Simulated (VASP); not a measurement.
# WS2 (P6_3/mmc) in VASP: a series of runs

The runs below take WS2 through single point, with PBE.

Everything below comes from runs of VASP 6.6.1. Logs are shortened: lines on timing, memory, paths and dates and some standing lists are left out, and cuts for length are marked.

### Step 1. The cell of the first run

The structure is hexagonal, space group P6_3/mmc (No. 194). Conventional cell: a = 3.180 Å, b = 3.180 Å, c = 12.500 Å, α = 90.00°, β = 90.00°, γ = 120.00°. W (site symmetry -6m2) has 6 S at 2.41 Å and 6 W at 3.18 Å within 3.2 Å. S (site symmetry 3m) has 3 W at 2.41 Å and 7 S at 3.12 to 3.18 Å within 3.2 Å.

### Step 2. Single point, PBE

The input, INCAR:

```
ALGO     = Normal         # electronic algorithm
EDIFF    = 1E-6           # SCF threshold, eV
ENCUT    = 500            # plane-wave cutoff, eV
GGA      = PE             # functional
GGA_COMPAT= False        
ISIF     = 2              # what is computed and relaxed
ISMEAR   = 1              # smearing method
LASPH    = True           # aspherical terms in the spheres
LCHARG   = True           # write CHGCAR
LELF     = True           # ELF
LREAL    = False          # projectors in reciprocal space
LVHAR    = True         
LWAVE    = False          # write WAVECAR
NBANDS   = 35             # bands
NELM     = 120            # most SCF steps
PREC     = Accurate       # precision mode
SIGMA    = 0.3            # smearing width, eV
```

The input, KPOINTS:

```
k-points
0
Gamma
  8 8 2
```

The input, POSCAR:

```
WS2
1.0
    3.1800000000      0.0000000000      0.0000000000
   -1.5900000000      2.7539610000      0.0000000000
    0.0000000000      0.0000000000     12.5000000000
W S
2 4
Direct
    0.3333333333      0.6666666667      0.2500000000
    0.6666666667      0.3333333333      0.7500000000
    0.3333333333      0.6666666667      0.6250000000
    0.6666666667      0.3333333333      0.1250000000
    0.3333333333      0.6666666667      0.8750000000
    0.6666666667      0.3333333333      0.3750000000
```

Potentials or basis: VASP PAW PBE potentials, release 64 (W_sv, S).

Started as:

```console
$ cat potpaw_PBE.64/W_sv/POTCAR potpaw_PBE.64/S/POTCAR > POTCAR
$ mpirun -np 1 vasp_std > vasp.out
```

OUTCAR:

```text
EDIFF = 1E-6
   ENCUT = 500
   GGA = PE
   ISIF = 2
   ISMEAR = 1
   LASPH = True
   LREAL = False
   NELM = 120
   PREC = Accurate

 ion  position               nearest neighbor table
   1  0.333  0.667  0.250-   4 2.41   6 2.41   4 2.41   6 2.41   4 2.41   6 2.41
   2  0.667  0.333  0.750-   3 2.41   5 2.41   3 2.41   5 2.41   3 2.41   5 2.41
   3  0.333  0.667  0.625-   2 2.41   2 2.41   2 2.41
   4  0.667  0.333  0.125-   1 2.41   1 2.41   1 2.41
   5  0.333  0.667  0.875-   2 2.41   2 2.41   2 2.41
   6  0.667  0.333  0.375-   1 2.41   1 2.41   1 2.41

  LATTYP: Found a hexagonal cell.
 ALAT       =     3.1800000000
 C/A-ratio  =     3.9308176101

  Lattice vectors:

 A1 = (   3.1800000000,   0.0000000000,   0.0000000000)
 A2 = (  -1.5900000000,   2.7539610000,   0.0000000000)
 A3 = (   0.0000000000,   0.0000000000,  12.5000000000)

Analysis of symmetry for initial positions (statically):
=====================================================================
 Subroutine PRICEL returns:
 Original cell was already a primitive cell.

 Routine SETGRP: Setting up the symmetry group for a
 hexagonal supercell.

 Subroutine GETGRP returns: Found 24 space group operations
 (whereof 12 operations were pure point group operations)
 out of a pool of 24 trial point group operations.

The static configuration has the point symmetry D_3d.
 The point group associated with its full space group is D_6h.

Analysis of symmetry for dynamics (positions and initial velocities):
=====================================================================
 Subroutine PRICEL returns:
 Original cell was already a primitive cell.

 Routine SETGRP: Setting up the symmetry group for a
 hexagonal supercell.

 Subroutine GETGRP returns: Found 24 space group operations
 (whereof 12 operations were pure point group operations)
 out of a pool of 24 trial point group operations.

The dynamic configuration has the point symmetry D_3d.
 The point group associated with its full space group is D_6h.

 Subroutine INISYM returns: Found 24 space group operations
 (whereof 12 operations are pure point group operations),
 and found     1 'primitive' translations

----------------------------------------------------------------------------------------

[... 94 lines left out ...]
   NELM   =    120;   NELMIN=  2; NELMDL= -5     # of ELM steps
   EDIFF  = 0.1E-05   stopping-criterion for ELM
   LREAL  =      F    real-space projection
   EDIFFG = 0.1E-04   stopping-criterion for IOM
   NSW    =      0    number of steps for IOM
   IBRION =     -1    ionic relax: 0-MD 1-quasi-New 2-CG
   NFREE  =      0    steps in history (QN), initial steepest desc. (CG)
   ISIF   =      2    stress and relaxation
   ISYM   =      2    0-nonsym 1-usesym 2-fastsym
   POTIM  = 0.5000    time-step for ionic-motion
   TEBEG  =    0.0;   TEEND  =   0.0 temperature during run
   PSTRESS=    0.0 pullay stress
   NELECT =      52.0000    total number of electrons
   NUPDOWN=      -1.0000    fix difference up-down
   EMIN   =  10.00;   EMAX   =-10.00  energy-range for DOS
   EFERMI =   0.00;   METHOD = LEGACY
   ISMEAR =     1;   SIGMA  =   0.30  broadening in eV -4-tet -1-fermi 0-gaus
   EFERMI_NEDOS =   21; number of points for ismear=-14 and -15
   IALGO  =     38    algorithm
   IMIX   =      4    mixing-type and parameters
     AMIX     =   0.40;   BMIX     =  1.00
     AMIX_MAG =   1.60;   BMIX_MAG =  1.00
  volume/ion in A,a.u.               =      18.24       123.12
  Fermi-wavevector in a.u.,A,eV,Ry     =   1.277353  2.413847 22.199687  1.631631
  Thomas-Fermi vector in A             =   2.409957
   LORBIT       =      0    0 simple, 1 ext, 2 COOP (PROOUT), +10 PAW based schemes
   GGA     = PE    functional components
   LHFCALC =     F    Hartree Fock is set to
   AEXX    =    0.0000 exact exchange contribution
   IVDW    =     0    specifies the selected vdW correction
   LEPSILON=     F    determine dielectric tensor
   LRPA    =     F    only Hartree local field effects (RPA)
 non-spin polarized calculation
 Methfessel and Paxton  Order N= 1 SIGMA  =   0.30
  energy-cutoff  :      500.00
  volume of cell :      109.47
 maximum number of plane-waves:      2798
 NGX is ok and might be reduce to    24

 number of electron      52.0000006 magnetization

 Free energy of the ion-electron system (eV)
  ---------------------------------------------------
  ext. energy  EPLUGINS =         0.00000000
  ---------------------------------------------------
  free energy    TOTEN  =       -47.27990054 eV

  energy without entropy =      -47.28057994  energy(sigma->0) =      -47.28012700

 E-fermi :   7.3018     XC(G=0): -10.7732

 val. band max:        7.1203195545   @ k =   0.0000   0.0000   0.0000
 cond. band min:       8.3243986162   @ k =   0.2500   0.1250   0.0000
 fundamental gap:      1.2040790617
 Fermi energy:         7.3018386806

 k-point     1 :       0.0000    0.0000    0.0000
  band No.  band energies     occupation
      1     -67.5161      2.00000
      2     -67.5161      2.00000
      3     -31.7552      2.00000
      4     -31.7552      2.00000
      5     -31.6062      2.00000
      6     -31.6062      2.00000
[... 749 lines left out ...]
     34      11.7680     -0.00000
     35      13.0743     -0.00000

------------------------ aborting loop because EDIFF is reached ----------------------------------------

  FORCE on cell =-STRESS in cart. coord.  units (eV):
  Direction    XX          YY          ZZ          XY          YZ          ZX
  --------------------------------------------------------------------------------------
  -------------------------------------------------------------------------------------
  Total        1.1061015      1.1061017      2.3702089      0.0000000      0.0000000     -0.0000000
  in kB       16.1886510     16.1886536     34.6898395      0.0000000      0.0000000     -0.0000000
  external PRESSURE =      22.3557147 kB  Pullay stress =       0.0000000 kB

 VOLUME and BASIS-vectors are now :
 -----------------------------------------------------------------------------
  energy-cutoff  :      500.00
  volume of cell :      109.47
      direct lattice vectors                 reciprocal lattice vectors
     3.180000000  0.000000000  0.000000000     0.314465409  0.181556674  0.000000000
    -1.590000000  2.753961000  0.000000000     0.000000000  0.363113348  0.000000000
     0.000000000  0.000000000 12.500000000     0.000000000  0.000000000  0.080000000

 POSITION                                       TOTAL-FORCE (eV/Angst)
 -----------------------------------------------------------------------------------
     -0.00000      1.83597      3.12500         0.000000     -0.000000      0.000000
      1.59000      0.91799      9.37500        -0.000000     -0.000000      0.000000
     -0.00000      1.83597      7.81250        -0.000000     -0.000000     -0.132197
      1.59000      0.91799      1.56250        -0.000000      0.000000     -0.132197
     -0.00000      1.83597     10.93750         0.000000     -0.000000      0.132197
      1.59000      0.91799      4.68750        -0.000000      0.000000      0.132197
 -----------------------------------------------------------------------------------
    total drift:                               -0.000000      0.000000     -0.000000

  FREE ENERGIE OF THE ION-ELECTRON SYSTEM (eV)
  ---------------------------------------------------
  free  energy   TOTEN  =       -47.2799005350 eV

  energy  without entropy=      -47.2805799412  energy(sigma->0) =      -47.28012700
```

Run time: 70 s. Hardware: 1 thread of Intel Xeon (Emerald Rapids), shared host; peak memory 0.25 GiB.

What came out:

```
Free energy            : -47.2799 eV
Pressure               : 2.2 GPa
Largest force          : 0.132 eV/Å
Band gap on the k mesh : 1.20 eV (least direct gap 2.19 eV)
```

Forces on the atoms (eV/Å):
```
W    0.000  0.000  0.000
W    0.000  0.000  0.000
S    0.000  0.000 -0.132
S    0.000  0.000 -0.132
S    0.000  0.000  0.132
S    0.000  0.000  0.132
```

Caveat: spin-orbit coupling is left out, which moves the levels of the heavy elements; this functional lacks dispersion, which binds layers or chains, so the pressure and a relaxed spacing across them are unreliable. PBE gaps usually lie below the measured ones, often by a third to a half.

### Step 3. Single point, PBE

The input, INCAR:

```
PREC = Accurate ; ENCUT = 500
EDIFF = 1E-6 ; ISMEAR = 1
SIGMA = 0.2 ; LREAL = False
LASPH = True ; NELM = 120
ALGO = Normal ; ISIF = 2
LWAVE = False ; LCHARG = False
GGA = PE ; NBANDS = 35
GGA_COMPAT = False
```

The input, KPOINTS:

```
regular mesh
0
Gamma
  8 8 2
```

POSCAR is that of step 2.

Potentials or basis: VASP PAW PBE potentials, release 64 (W_sv, S).

Started as:

```console
$ cat potpaw_PBE.64/W_sv/POTCAR potpaw_PBE.64/S/POTCAR > POTCAR
$ mpirun -np 1 vasp_std > vasp.out
```

OUTCAR:

```text
PREC = Accurate
   ENCUT = 500
   EDIFF = 1E-6
   ISMEAR = 1
   LREAL = False
   LASPH = True
   NELM = 120
   ISIF = 2
   GGA = PE

 ion  position               nearest neighbor table
   1  0.333  0.667  0.250-   4 2.41   6 2.41   4 2.41   6 2.41   4 2.41   6 2.41
   2  0.667  0.333  0.750-   3 2.41   5 2.41   3 2.41   5 2.41   3 2.41   5 2.41
   3  0.333  0.667  0.625-   2 2.41   2 2.41   2 2.41
   4  0.667  0.333  0.125-   1 2.41   1 2.41   1 2.41
   5  0.333  0.667  0.875-   2 2.41   2 2.41   2 2.41
   6  0.667  0.333  0.375-   1 2.41   1 2.41   1 2.41

  LATTYP: Found a hexagonal cell.
 ALAT       =     3.1800000000
 C/A-ratio  =     3.9308176101

  Lattice vectors:

 A1 = (   3.1800000000,   0.0000000000,   0.0000000000)
 A2 = (  -1.5900000000,   2.7539610000,   0.0000000000)
 A3 = (   0.0000000000,   0.0000000000,  12.5000000000)

Analysis of symmetry for initial positions (statically):
=====================================================================
 Subroutine PRICEL returns:
 Original cell was already a primitive cell.

[... 178 lines left out ...]
 cond. band min:       8.3244114629   @ k =   0.2500   0.1250   0.0000
 fundamental gap:      1.2040444045
 Fermi energy:         7.2843270822

 k-point     1 :       0.0000    0.0000    0.0000
  band No.  band energies     occupation
      1     -67.5160      2.00000
      2     -67.5160      2.00000
      3     -31.7551      2.00000
      4     -31.7551      2.00000
      5     -31.6062      2.00000
      6     -31.6062      2.00000
[... 749 lines left out ...]
     34      11.7680      0.00000
     35      13.0744      0.00000

------------------------ aborting loop because EDIFF is reached ----------------------------------------

  FORCE on cell =-STRESS in cart. coord.  units (eV):
  Direction    XX          YY          ZZ          XY          YZ          ZX
  --------------------------------------------------------------------------------------
  -------------------------------------------------------------------------------------
  Total        1.1065890      1.1065892      2.3720758      0.0000000      0.0000000     -0.0000000
  in kB       16.1957859     16.1957885     34.7171633      0.0000000      0.0000000     -0.0000000
  external PRESSURE =      22.3695792 kB  Pullay stress =       0.0000000 kB

 VOLUME and BASIS-vectors are now :
 -----------------------------------------------------------------------------
  energy-cutoff  :      500.00
  volume of cell :      109.47
      direct lattice vectors                 reciprocal lattice vectors
     3.180000000  0.000000000  0.000000000     0.314465409  0.181556674  0.000000000
    -1.590000000  2.753961000  0.000000000     0.000000000  0.363113348  0.000000000
     0.000000000  0.000000000 12.500000000     0.000000000  0.000000000  0.080000000

 POSITION                                       TOTAL-FORCE (eV/Angst)
 -----------------------------------------------------------------------------------
     -0.00000      1.83597      3.12500        -0.000000     -0.000000      0.000000
      1.59000      0.91799      9.37500         0.000000      0.000000      0.000000
     -0.00000      1.83597      7.81250         0.000000     -0.000000     -0.132324
      1.59000      0.91799      1.56250        -0.000000      0.000000     -0.132324
     -0.00000      1.83597     10.93750         0.000000     -0.000000      0.132324
      1.59000      0.91799      4.68750        -0.000000      0.000000      0.132324
 -----------------------------------------------------------------------------------
    total drift:                               -0.000000      0.000000     -0.000000

  FREE ENERGIE OF THE ION-ELECTRON SYSTEM (eV)
  ---------------------------------------------------
  free  energy   TOTEN  =       -47.2800120983 eV

  energy  without entropy=      -47.2801302904  energy(sigma->0) =      -47.28005150
```

OSZICAR:

```text
N       E                     dE             d eps       ncg     rms          rms(c)
DAV:   1     0.499380758318E+03    0.49938E+03   -0.27642E+04  1536   0.144E+03
DAV:   2    -0.186378051889E+02   -0.51802E+03   -0.50112E+03  1659   0.403E+02
DAV:   3    -0.493102597567E+02   -0.30672E+02   -0.30192E+02  1736   0.946E+01
DAV:   4    -0.500181052495E+02   -0.70785E+00   -0.70571E+00  1676   0.150E+01
DAV:   5    -0.500331775030E+02   -0.15072E-01   -0.15060E-01  1711   0.230E+00    0.375E+01
DAV:   6    -0.476405169368E+02    0.23927E+01   -0.85582E+00  1590   0.195E+01    0.161E+01
DAV:   7    -0.474145427263E+02    0.22597E+00   -0.25589E+00  1517   0.835E+00    0.670E+00
DAV:   8    -0.472800724954E+02    0.13447E+00   -0.37832E-01  1567   0.424E+00    0.207E+00
DAV:   9    -0.472825408809E+02   -0.24684E-02   -0.48302E-02  1679   0.113E+00    0.112E+00
DAV:  10    -0.472804997300E+02    0.20412E-02   -0.24551E-02  1653   0.998E-01    0.375E-01
DAV:  11    -0.472799988765E+02    0.50085E-03   -0.43215E-03  1546   0.397E-01    0.180E-01
DAV:  12    -0.472799811706E+02    0.17706E-04   -0.17833E-04  1636   0.767E-02    0.698E-02
DAV:  13    -0.472800098956E+02   -0.28725E-04   -0.30955E-05  1543   0.312E-02    0.534E-02
DAV:  14    -0.472800126212E+02   -0.27256E-05   -0.22138E-05  1609   0.273E-02    0.307E-02
DAV:  15    -0.472800120983E+02    0.52299E-06   -0.36468E-06  1462   0.128E-02
   1 F= -.47280012E+02 E0= -.47280051E+02  d E =0.118192E-03
```

stdout:

```text
POSCAR found type information on POSCAR W S
 POSCAR found :  2 types and       6 ions
 scaLAPACK will be used
 LDA part: xc-table for (Slater+PW92), standard interpolation
 POSCAR, INCAR and KPOINTS ok, starting setup
 FFT: planning ... GRIDC
 FFT: planning ... GRID_SOFT
 FFT: planning ... GRID
 WAVECAR not read
 entering main loop
```

It took 59 s on 1 thread of Intel Xeon (Emerald Rapids), shared host; peak memory 0.24 GiB.

Results:

* Free energy: -47.2800 eV
* Pressure: 2.2 GPa
* Largest force: 0.132 eV/Å
* Band gap on the k mesh: 1.20 eV (least direct gap 2.19 eV)

Forces in eV/Å, atoms in the order of the input:
```
W    0.000  0.000  0.000
W    0.000  0.000  0.000
S    0.000  0.000 -0.132
S    0.000  0.000 -0.132
S    0.000  0.000  0.132
S    0.000  0.000  0.132
```

Caveat: spin-orbit coupling is left out, which moves the levels of the heavy elements; this functional lacks dispersion, which binds layers or chains, so the pressure and a relaxed spacing across them are unreliable.
